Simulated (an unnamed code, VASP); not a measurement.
**C in VASP and in the unnamed code**

Contents of INCAR:

```
  ALGO = Normal
  DIPOL = 0.5 0.5 0.349
  EDIFF = 1E-6
  ENCUT = 520
  GGA = PE
  GGA_COMPAT = F
  IDIPOL = 3
  ISIF = 2
  ISMEAR = 0
  IVDW = 12
  LASPH = T
  LCHARG = F
  LDIPOL = T
  LREAL = F
  LWAVE = F
  NBANDS = 16
  NELM = 120
  NELMDL = -8
  PREC = Accurate
  SIGMA = 0.1
```

File KPOINTS:

```
k-points
0
Gamma
  15 15 1
```

Contents of POSCAR:

```
C
1.0
    2.4657005716      0.0000000000      0.0000000000
   -1.2328502858      2.1353593332      0.0000000000
    0.0000000000      0.0000000000     17.5000000000
C
4
Direct
    0.3333333333      0.6666666667      0.2571428571
    0.6666666667      0.3333333333      0.2571428571
    0.3333333333      0.6666666667      0.4417142857
    0.6666666667      0.3333333333      0.4417142857
```

Input for the unnamed code:

```yaml
crystal:
  lattice:
    - [2.4657005716, 0.0, 0.0]
    - [-1.2328502858, 2.1353593332, 0.0]
    - [0.0, 0.0, 17.5]
  atoms:
    - { symbol: C, position: [0.3333333333, 0.6666666667, 0.2571428571] }
    - { symbol: C, position: [0.6666666667, 0.3333333333, 0.2571428571] }
    - { symbol: C, position: [0.3333333333, 0.6666666667, 0.4417142857] }
    - { symbol: C, position: [0.6666666667, 0.3333333333, 0.4417142857] }
basis:
  ecutwfc: 420
kpoints:
  mp_grid: { grid: [15, 15, 1] }
hamiltonian:
  xc: pbe
  pseudopotentials: { kind: paw, paw: { folder: soft_1 } }
  dispersion: d3bj
scf:
  occupations: { method: gaussian, width: 0.1 }
output:
  forces: true
  eigenvalues: true
efield:
  axis: 3
  dipole_correction: true
  ramp_width: 0.04
```

Alike in both runs: task single point; functional PBE; dispersion D3(BJ); k mesh 15 × 15 × 1; occupations gaussian, width 0.1 eV; no spin polarisation.

|  | VASP | unnamed code |
| --- | --- | --- |
| version | VASP 6.6.1 | unnamed code |
| potentials or method | VASP PAW PBE potentials, release 64 (C) | scalar-relativistic, plane waves, PAW |
| plane-wave cutoff (eV) | 520 | 420 |
| valence electrons in the cell | 16 | 16 |

The unnamed code gave:

| Property | Result |
| --- | --- |
| gap on the k mesh at the Fermi level (eV) | 0.84 |
| least direct gap on the mesh (eV) | 0.84 |
| rms of the force components (eV/Å) | 0.057 |

What did VASP give for the same quantities?

gap on the k mesh at the Fermi level (eV): 0.84; least direct gap on the mesh (eV): 0.84; rms of the force components (eV/Å): 0.058.

Atom by atom the forces differ by 0.000 eV/Å (rms over components).

Run times:

|  | VASP | unnamed code |
| --- | --- | --- |
| wall time | not given | 1.4 s |
| run on | 1 core | 1 thread |
| processor | Intel Xeon 8481C | AMD EPYC 9R45 (Zen 5) |
| launch command | `mpirun -np 1 vasp_std > vasp.out` | `dft run input.yaml --threads 1 --pin off --max-ram 3072MiB --backend cpu --events-out ev --progress --plain --runs-dir out` |

Each time is that of a single run on a shared host, so it is rough. A time includes anything else that the run computed. The unnamed code was a development build. These times show the scale of the cost.
